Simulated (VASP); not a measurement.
# CmP (P-6m2) in VASP: notebook

Runs on CmP. Level: PBE+U. Tasks: single point.

Program: VASP 6.6.1. These are calculated values, not measurements. Logs are shortened: lines on timing, memory, paths and dates and some standing lists are left out, and cuts for length are marked.

## 1. The cell of the first run

It takes space group P-6m2 (No. 187, hexagonal). The conventional cell has a = 4.137 Å, b = 4.137 Å, c = 4.037 Å, α = 90.00°, β = 90.00°, γ = 120.00°. Within 4.2 Å of Cm (site symmetry -6m2) lie 6 P at 3.13 Å and 8 Cm at 4.04 to 4.14 Å. Within 4.2 Å of P (site symmetry -6m2) lie 6 Cm at 3.13 Å and 8 P at 4.04 to 4.14 Å.

## 2. Single point, PBE+U, collinear spin

Input file INCAR:

```
ALGO     = Normal         # electronic algorithm
EDIFF    = 1E-7           # SCF threshold, eV
ENCUT    = 520            # plane-wave cutoff, eV
GGA      = PE             # functional
ISIF     = 2              # what is computed and relaxed
ISMEAR   = 0              # smearing method
ISPIN    = 2              # spin polarisation
LASPH    = True           # aspherical terms in the spheres
LCHARG   = False          # write CHGCAR
LDAU     = True           # DFT+U
LDAUJ    = 0 0          
LDAUL    = 3 -1           # shell
LDAUPRINT= 1            
LDAUTYPE = 2            
LDAUU    = 4 0            # U, eV
LMAXMIX  = 6              # l up to which the mixer works
LORBIT   = 11             # projections on sites
LREAL    = False          # projectors in reciprocal space
LWAVE    = False          # write WAVECAR
MAGMOM   = 7 0            # initial moments
NBANDS   = 22             # bands
NELM     = 150            # most SCF steps
PREC     = Accurate       # precision mode
SIGMA    = 0.05           # smearing width, eV
```

Input file KPOINTS:

```
k-points
0
Gamma
  6 6 6
```

Input file POSCAR:

```
CmP
1.0
    4.1365540675      0.0000000000      0.0000000000
   -2.0682770338      3.5823609065      0.0000000000
    0.0000000000      0.0000000000      4.0370718278
Cm P
1 1
Direct
    0.0000000000      0.0000000000      0.0000000000
    0.6666666667      0.3333333333      0.5000000000
```

Potentials or basis: VASP PAW PBE potentials, release 64 (Cm, P).

The run is started by

```console
> cat potpaw_PBE.64/Cm/POTCAR potpaw_PBE.64/P/POTCAR > POTCAR
> mpirun -np 1 vasp_std > vasp.out
```

OUTCAR:

```text
EDIFF = 1E-7
   ENCUT = 520
   GGA = PE
   ISIF = 2
   ISMEAR = 0
   ISPIN = 2
   LASPH = True
   LORBIT = 11
   LREAL = False
   NELM = 150
   PREC = Accurate

 ion  position               nearest neighbor table
   1  0.000  0.000  0.000-   2 3.13   2 3.13   2 3.13   2 3.13   2 3.13   2 3.13
   2  0.667  0.333  0.500-   1 3.13   1 3.13   1 3.13   1 3.13   1 3.13   1 3.13

  LATTYP: Found a hexagonal cell.
 ALAT       =     4.1365540675
 C/A-ratio  =     0.9759504558

  Lattice vectors:

 A1 = (   4.1365540675,   0.0000000000,   0.0000000000)
 A2 = (  -2.0682770338,   3.5823609065,   0.0000000000)
 A3 = (   0.0000000000,   0.0000000000,   4.0370718278)

Analysis of symmetry for initial positions (statically):
=====================================================================
 Subroutine PRICEL returns:
 Original cell was already a primitive cell.

 Routine SETGRP: Setting up the symmetry group for a
 hexagonal supercell.

 Subroutine GETGRP returns: Found 12 space group operations
 (whereof 12 operations were pure point group operations)
 out of a pool of 24 trial point group operations.

The static configuration has the point symmetry D_3h.

Analysis of symmetry for dynamics (positions and initial velocities):
=====================================================================
 Subroutine PRICEL returns:
 Original cell was already a primitive cell.

 Routine SETGRP: Setting up the symmetry group for a
 hexagonal supercell.

 Subroutine GETGRP returns: Found 12 space group operations
 (whereof 12 operations were pure point group operations)
 out of a pool of 24 trial point group operations.

The dynamic configuration has the point symmetry D_3h.

Analysis of structural, dynamic, and magnetic symmetry:
=====================================================================
 Subroutine PRICEL returns:
 Original cell was already a primitive cell.

 Routine SETGRP: Setting up the symmetry group for a
 hexagonal supercell.

 Subroutine GETGRP returns: Found 12 space group operations
 (whereof 12 operations were pure point group operations)
 out of a pool of 24 trial point group operations.

The overall configuration has the point symmetry D_3h.

 Subroutine INISYM returns: Found 12 space group operations
 (whereof 12 operations are pure point group operations),
 and found     1 'primitive' translations

----------------------------------------------------------------------------------------

                                     Primitive cell

  volume of cell :      59.8239

  direct lattice vectors                    reciprocal lattice vectors
     4.136554067  0.000000000  0.000000000     0.241747112  0.139572760  0.000000000
    -2.068277034  3.582360906  0.000000000     0.000000000  0.279145521  0.000000000
     0.000000000  0.000000000  4.037071828     0.000000000  0.000000000  0.247704287

  length of vectors
     4.136554067  4.136554067  4.037071828     0.279145521  0.279145521  0.247704287

  position of ions in fractional coordinates (direct lattice)
[... 108 lines left out ...]
   GGA     = PE    functional components
   LHFCALC =     F    Hartree Fock is set to
   AEXX    =    0.0000 exact exchange contribution
   IVDW    =     0    specifies the selected vdW correction
   LEPSILON=     F    determine dielectric tensor
   LRPA    =     F    only Hartree local field effects (RPA)
 spin polarized calculation
 Gauss-broadening in eV      SIGMA  =   0.05
  energy-cutoff  :      520.00
  volume of cell :       59.82
 maximum number of plane-waves:      1641
 NGX is ok and might be reduce to    32
   NGX = 15   NGY = 15   NGZ = 15

atom =   1  type =  1  l = 3

 onsite density matrix

spin component  1

  0.9903 -0.0000 -0.0000 -0.0000  0.0000 -0.0000  0.0000
 -0.0000  0.9924  0.0000  0.0000 -0.0000  0.0000 -0.0000
 -0.0000  0.0000  0.9907  0.0000 -0.0000 -0.0000 -0.0000
 -0.0000  0.0000  0.0000  0.9902  0.0000 -0.0000 -0.0000
  0.0000 -0.0000 -0.0000  0.0000  0.9907 -0.0000 -0.0000
 -0.0000  0.0000 -0.0000 -0.0000 -0.0000  0.9924 -0.0000
  0.0000 -0.0000 -0.0000 -0.0000 -0.0000 -0.0000  0.9904

spin component  2

  0.0030  0.0000 -0.0000  0.0000  0.0000  0.0000  0.0000
  0.0000  0.0145  0.0000  0.0000 -0.0000 -0.0000 -0.0000
 -0.0000  0.0000  0.0089  0.0000 -0.0000 -0.0000 -0.0000
  0.0000  0.0000  0.0000  0.0057 -0.0000 -0.0000  0.0000
  0.0000 -0.0000 -0.0000 -0.0000  0.0089  0.0000 -0.0000
  0.0000 -0.0000 -0.0000 -0.0000  0.0000  0.0145 -0.0000
  0.0000 -0.0000 -0.0000  0.0000 -0.0000 -0.0000  0.0053

 occupancies and eigenvectors

  o =  0.0030  v =  0.0000  0.0000  0.0000  0.0000  0.0000  0.0000  0.0000  1.0000 -0.0000  0.0000 -0.0000 -0.0000 -0.0000 -0.0000      0.0000  0.0000  0.0000  0.0000  0.0000  0.0000  0.0000  0.0000  0.0000  0.0000  0.0000  0.0000  0.0000  0.0000
  o =  0.0053  v =  0.0000  0.0000  0.0000  0.0000  0.0000  0.0000  0.0000 -0.0000 -0.0000 -0.0000 -0.0000 -0.0000 -0.0000 -1.0000      0.0000  0.0000  0.0000  0.0000  0.0000  0.0000  0.0000  0.0000  0.0000  0.0000  0.0000  0.0000  0.0000  0.0000
  o =  0.0057  v =  0.0000  0.0000  0.0000  0.0000  0.0000  0.0000  0.0000 -0.0000  0.0000  0.0000 -1.0000  0.0000 -0.0000  0.0000      0.0000  0.0000  0.0000  0.0000  0.0000  0.0000  0.0000  0.0000  0.0000  0.0000  0.0000  0.0000  0.0000  0.0000
  o =  0.0089  v =  0.0000  0.0000  0.0000  0.0000  0.0000  0.0000  0.0000 -0.0000  0.0000  0.9634  0.0000  0.2682  0.0000 -0.0000      0.0000  0.0000  0.0000  0.0000  0.0000  0.0000  0.0000  0.0000  0.0000  0.0000  0.0000  0.0000  0.0000  0.0000
  o =  0.0089  v =  0.0000  0.0000  0.0000  0.0000  0.0000  0.0000  0.0000 -0.0000  0.0000  0.2682  0.0000 -0.9634  0.0000  0.0000      0.0000  0.0000  0.0000  0.0000  0.0000  0.0000  0.0000  0.0000  0.0000  0.0000  0.0000  0.0000  0.0000  0.0000
  o =  0.0145  v =  0.0000  0.0000  0.0000  0.0000  0.0000  0.0000  0.0000 -0.0000 -0.0380  0.0000  0.0000  0.0000 -0.9993 -0.0000      0.0000  0.0000  0.0000  0.0000  0.0000  0.0000  0.0000  0.0000  0.0000  0.0000  0.0000  0.0000  0.0000  0.0000
  o =  0.0145  v =  0.0000  0.0000  0.0000  0.0000  0.0000  0.0000  0.0000  0.0000  0.9993 -0.0000  0.0000  0.0000 -0.0380 -0.0000      0.0000  0.0000  0.0000  0.0000  0.0000  0.0000  0.0000  0.0000  0.0000  0.0000  0.0000  0.0000  0.0000  0.0000
  o =  0.9902  v =  0.0000 -0.0000 -0.0000  1.0000 -0.0000  0.0000 -0.0000  0.0000  0.0000  0.0000  0.0000  0.0000  0.0000  0.0000      0.0000  0.0000  0.0000  0.0000  0.0000  0.0000  0.0000  0.0000  0.0000  0.0000  0.0000  0.0000  0.0000  0.0000
  o =  0.9903  v =  1.0000  0.0000  0.0000 -0.0000 -0.0000  0.0000 -0.0000  0.0000  0.0000  0.0000  0.0000  0.0000  0.0000  0.0000      0.0000  0.0000  0.0000  0.0000  0.0000  0.0000  0.0000  0.0000  0.0000  0.0000  0.0000  0.0000  0.0000  0.0000
  o =  0.9904  v = -0.0000 -0.0000 -0.0000 -0.0000 -0.0000 -0.0000 -1.0000  0.0000  0.0000  0.0000  0.0000  0.0000  0.0000  0.0000      0.0000  0.0000  0.0000  0.0000  0.0000  0.0000  0.0000  0.0000  0.0000  0.0000  0.0000  0.0000  0.0000  0.0000
  o =  0.9907  v =  0.0000  0.0000 -0.9634 -0.0000 -0.2682 -0.0000  0.0000  0.0000  0.0000  0.0000  0.0000  0.0000  0.0000  0.0000      0.0000  0.0000  0.0000  0.0000  0.0000  0.0000  0.0000  0.0000  0.0000  0.0000  0.0000  0.0000  0.0000  0.0000
  o =  0.9907  v =  0.0000 -0.0000 -0.2682  0.0000  0.9634  0.0000 -0.0000  0.0000  0.0000  0.0000  0.0000  0.0000  0.0000  0.0000      0.0000  0.0000  0.0000  0.0000  0.0000  0.0000  0.0000  0.0000  0.0000  0.0000  0.0000  0.0000  0.0000  0.0000
  o =  0.9924  v =  0.0000 -0.9998 -0.0000 -0.0000 -0.0000  0.0174  0.0000  0.0000  0.0000  0.0000  0.0000  0.0000  0.0000  0.0000      0.0000  0.0000  0.0000  0.0000  0.0000  0.0000  0.0000  0.0000  0.0000  0.0000  0.0000  0.0000  0.0000  0.0000
  o =  0.9924  v =  0.0000 -0.0174  0.0000  0.0000  0.0000 -0.9998  0.0000  0.0000  0.0000  0.0000  0.0000  0.0000  0.0000  0.0000      0.0000  0.0000  0.0000  0.0000  0.0000  0.0000  0.0000  0.0000  0.0000  0.0000  0.0000  0.0000  0.0000  0.0000

 number of electron      22.9999999 magnetization       7.0004202

 Free energy of the ion-electron system (eV)
  ---------------------------------------------------
  ext. energy  EPLUGINS =         0.00000000
  ---------------------------------------------------
  free energy    TOTEN  =       -24.46817783 eV

  energy without entropy =      -24.46741366  energy(sigma->0) =      -24.46779574

 E-fermi :   5.8802     XC(G=0):  -9.6023

 val. band max:        5.8627977912   @ k =   0.3333  -0.0000   0.0000
 cond. band min:       5.8881696146   @ k =   0.0000   0.0000   0.5000
 fundamental gap:      0.0253718235
 Fermi energy:         5.8801929300

 spin component 1

 k-point     1 :       0.0000    0.0000    0.0000
  band No.  band energies     occupation
      1     -46.4266      1.00000
      2     -16.0922      1.00000
      3     -16.0922      1.00000
      4     -15.9503      1.00000
      5      -3.6724      1.00000
      6       0.7961      1.00000
[... 1193 lines left out ...]
     21      12.9899      0.00000
     22      14.7106      0.00000

 [... further k-points ...]
[... 5 lines left out ...]
  --------------------------------------------------------------------------------------
  -------------------------------------------------------------------------------------
  Total       -2.3027235     -2.3027235     -6.1336765      0.0000000      0.0000000      0.0000000
  in kB      -61.6705547    -61.6705547   -164.2694985      0.0000000      0.0000000      0.0000000
  external PRESSURE =     -95.8702027 kB  Pullay stress =       0.0000000 kB

 VOLUME and BASIS-vectors are now :
 -----------------------------------------------------------------------------
  energy-cutoff  :      520.00
  volume of cell :       59.82
      direct lattice vectors                 reciprocal lattice vectors
     4.136554067  0.000000000  0.000000000     0.241747112  0.139572760  0.000000000
    -2.068277034  3.582360906  0.000000000     0.000000000  0.279145521  0.000000000
     0.000000000  0.000000000  4.037071828     0.000000000  0.000000000  0.247704287

 POSITION                                       TOTAL-FORCE (eV/Angst)
 -----------------------------------------------------------------------------------
      0.00000      0.00000      0.00000         0.000000      0.000000      0.000000
      2.06828      1.19412      2.01854        -0.000000     -0.000000      0.000000
 -----------------------------------------------------------------------------------
    total drift:                               -0.000000      0.000000     -0.000000

  FREE ENERGIE OF THE ION-ELECTRON SYSTEM (eV)
  ---------------------------------------------------
  free  energy   TOTEN  =       -24.4681778259 eV

  energy  without entropy=      -24.4674136617  energy(sigma->0) =      -24.46779574

 total charge

# of ion       s       p       d       f       tot
--------------------------------------------------
    1        2.157   6.214   0.582   6.983  15.936
    2        1.031   1.439   0.000   0.000   2.469
--------------------------------------------------
tot          3.187   7.652   0.582   6.983  18.405

 magnetization (x)

# of ion       s       p       d       f       tot
--------------------------------------------------
    1        0.027  -0.122   0.137   6.864   6.906
    2       -0.009  -0.102   0.000   0.000  -0.110
--------------------------------------------------
tot          0.019  -0.224   0.137   6.864   6.796
```

Wall time 90 s (1 thread of Intel Xeon 6975P-C (Granite Rapids), shared host); peak memory 0.26 GiB.

What came out:

```
Free energy                                           : -24.4682 eV
Pressure                                              : -9.6 GPa
Band gap on the k mesh                                : zero (filled and empty bands overlap)
Net moment                                            : 7.00 μB per cell
Site moments                                          : Cm +6.91; P -0.11 μB
Valence electrons inside the program's atomic spheres : Cm 15.94; P 2.47
```

Stress tensor (GPa, compression positive):
```
 -6.17   0.00   0.00
  0.00  -6.17   0.00
  0.00   0.00 -16.43
```

Eigenvalues of the final occupation matrices:
```
    site  spin  trace                         eigenvalues
site 1 f     1   6.94  0.99 0.99 0.99 0.99 0.99 0.99 0.99
site 1 f     2   0.06  0.00 0.01 0.01 0.01 0.01 0.01 0.01
```

Caveat: the magnetic or orbital state may not be the lowest; the stress differs along the axes, from -16 to -6 GPa; spin-orbit coupling is left out, which moves the levels of the heavy elements; the U is typed as a test and isn't derived for this compound.

## 3. Single point, PBE+U, collinear spin (25.65 Å³/atom)

This run uses another cell than the first one, of 25.65 Å³/atom.

Input file INCAR:

```
SYSTEM = CmP
PREC = Accurate
ENCUT = 520
EDIFF = 1E-6
ISMEAR = 0
SIGMA = 0.05
LREAL = .False.
LASPH = .True.
NELM = 150
ALGO = Normal
ISIF = 2
LWAVE = .False.
LCHARG = .True.
ISPIN = 2
MAGMOM = 7.54 -0.14
LORBIT = 11
LMAXMIX = 6
LDAU = .True.
LDAUTYPE = 2
LDAUL = 3 -1
LDAUU = 4 0
LDAUJ = 0 0
LDAUPRINT = 1
GGA = PE
LELF = .True.
LVHAR = .True.
NBANDS = 22
```

Input file KPOINTS:

```
regular mesh
0
Gamma
  6 6 6
  0 0 0
```

Input file POSCAR:

```
CmP
1.0
    4.0309023067      0.0000000000      0.0000000000
   -2.0154511533      3.4908637978      0.0000000000
    0.0000000000      0.0000000000      3.6451059601
Cm P
1 1
Direct
    0.0000000000      0.0000000000      0.0000000000
    0.6666666667      0.3333333333      0.5000000000
```

Potentials or basis: VASP PAW PBE potentials, release 64 (Cm, P).

The run is started by

```console
> cat potpaw_PBE.64/Cm/POTCAR potpaw_PBE.64/P/POTCAR > POTCAR
> mpirun -np 1 vasp_std > vasp.out
```

Wall time 45 s (1 thread of Intel Xeon 6975P-C (Granite Rapids), shared host); peak memory 0.22 GiB.

It converged, with:

- Free energy: -24.8918 eV
- Pressure: -1.6 GPa
- Net moment: 7.06 μB per cell
- Site moments: Cm +6.93; P -0.10 μB
- Valence electrons inside the program's atomic spheres: Cm 16.11; P 2.54

Levels at points of the mesh, in eV from the Fermi level:
Spin up:
```tsv
k point	band 13	band 14	band 15	band 16	band 17	band 18
(0.00, 0.00, 0.00)	-1.19	-1.19	-0.54	1.00	2.35	4.51
(0.50, 0.00, 0.00)	-3.84	-0.53	-0.32	-0.01	3.78	4.39
(0.00, 0.00, 0.50)	-4.29	-0.43	-0.43	1.61	1.61	3.71
(0.50, 0.00, 0.50)	-3.02	-1.92	-1.80	1.27	4.58	4.87
```
Spin down:
```tsv
k point	band 6	band 7	band 8	band 9	band 10	band 11
(0.00, 0.00, 0.00)	-0.98	-0.98	0.42	0.50	1.91	2.97
(0.50, 0.00, 0.00)	-3.59	-0.55	-0.41	0.62	2.82	3.01
(0.00, 0.00, 0.50)	-4.43	-0.64	-0.64	2.66	2.66	2.67
(0.50, 0.00, 0.50)	-2.75	-1.88	-1.61	2.00	2.97	3.03
```

Eigenvalues of the final occupation matrices:
| site | spin | trace | eigenvalues |
| --- | --- | --- | --- |
| site 1 f | 1 | 6.93 | 0.99 0.99 0.99 0.99 0.99 0.99 0.99 |
| site 1 f | 2 | 0.07 | 0.00 0.01 0.01 0.01 0.01 0.02 0.02 |

Caveat: the magnetic or orbital state may not be the lowest; spin-orbit coupling is left out, which moves the levels of the heavy elements; the U is typed as a test and isn't derived for this compound.

The gap in the log of VASP goes by the Fermi energy; the results here count the filled bands.